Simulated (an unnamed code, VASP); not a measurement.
## One calculation of Al2GaAs3, two programs

```
Al Ga As
1.0
    -2.02776    2.02776    8.59807
     2.02776   -2.02776    8.59807
     2.02776    2.02776   -8.59807
Al Ga As
2 1 3
Direct
  0.66679 0.66679 0.00000
  0.33321 0.33321 0.00000
  0.00000 0.00000 0.00000
  0.91610 0.41610 0.50000
  0.25000 0.75000 0.50000
  0.58390 0.08390 0.50000
```

Alike in both runs: functional PBE; k mesh 10 × 10 × 10; occupations gaussian, width 0.02 eV; no spin polarisation.

The unnamed code relaxed the structure, and its values are those at the end. VASP's run is a single point on that final structure, the one shown.

|  | VASP | unnamed code |
| --- | --- | --- |
| version | VASP 6.6.1 | unnamed code |
| potentials or method | VASP PAW PBE potentials, release 64 (Al, Ga_d, As) | scalar-relativistic, plane waves, PAW |
| plane-wave cutoff (eV) | 500 | 420 |
| valence electrons in the cell | 34 | 64 |

|  | VASP | unnamed code | unnamed code less VASP |
| --- | --- | --- | --- |
| gap on the k mesh at the Fermi level (eV) | 1.11 | 1.11 | -0.002 |
| least direct gap on the mesh (eV) | 1.11 | 1.11 | -0.002 |
| pressure (GPa) | 0.2 | 0.0 | -0.15 |

VASP's potentials hold 34 valence electrons a cell and the unnamed code's 64, so a difference there can come from the potentials and not from the codes.

Time and hardware:

|  | unnamed code | VASP |
| --- | --- | --- |
| wall time | 193 s | not given |
| run on | 1 thread | 1 core |
| processor | Arm Neoverse V1 | Intel Xeon Platinum 8259CL (Skylake/Cascade Lake) |
| launch command | `dft run input.yaml --threads 1 --pin off --max-ram 2560MiB --backend cpu --events-out ev --progress --plain --runs-dir out` | `mpirun -np 1 vasp_std > vasp.out` |

Each run was timed once on a shared host, so it is rough. The unnamed code's time covers its whole relaxation, of 3 steps. The unnamed code was a development build. These times show the scale of the cost.
